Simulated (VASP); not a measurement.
Input of a VASP 6.6.1 run:

File INCAR:

```
PREC = Accurate
ENCUT = 520
EDIFF = 1E-7
ISMEAR = 0
SIGMA = 0.15
LREAL = False
LASPH = True
NELM = 80
ALGO = Normal
ISIF = 2
LWAVE = False
LCHARG = False
GGA = PS
NBANDS = 9
```

KPOINTS

```
Automatic mesh
0
Gamma
  20 20 20
```

The input POSCAR:

```
S
1.0
    0.0000000000      1.9943503440      2.0442091026
    1.9943503440      0.0000000000      2.0442091026
    1.9943503440      1.9943503440      0.0000000000
S
1
Direct
    0.0000000000      0.0000000000      0.0000000000
```

Potentials or basis: VASP PAW PBE potentials, release 64 (S).

Launch:

```console
$ cat potpaw_PBE.64/S/POTCAR > POTCAR
$ mpirun -np 1 vasp_std > vasp.out
```

Question: Predict the band gap on the k mesh.

Answer: Zero (bands 3 and 4 overlap by 5.60 eV).

Question: Estimate the pressure.

Answer: -6.9 GPa.

Stress tensor (GPa, compression positive):
```
-7.57  0.00  0.00
 0.00 -7.57  0.00
 0.00  0.00 -5.45
```

Caveat: the cell differs from its parent crystal (strain +0.000 along x and y, +0.025 along z); the cell stands under tension; the PAW data sets were made with another functional, which shifts forces and pressure a little.

Time and hardware: the PBEsol single point behind this needed 63 s (wall time) on one MPI rank of Intel Xeon Platinum 8259CL (Skylake/Cascade Lake). The host was shared with other jobs.
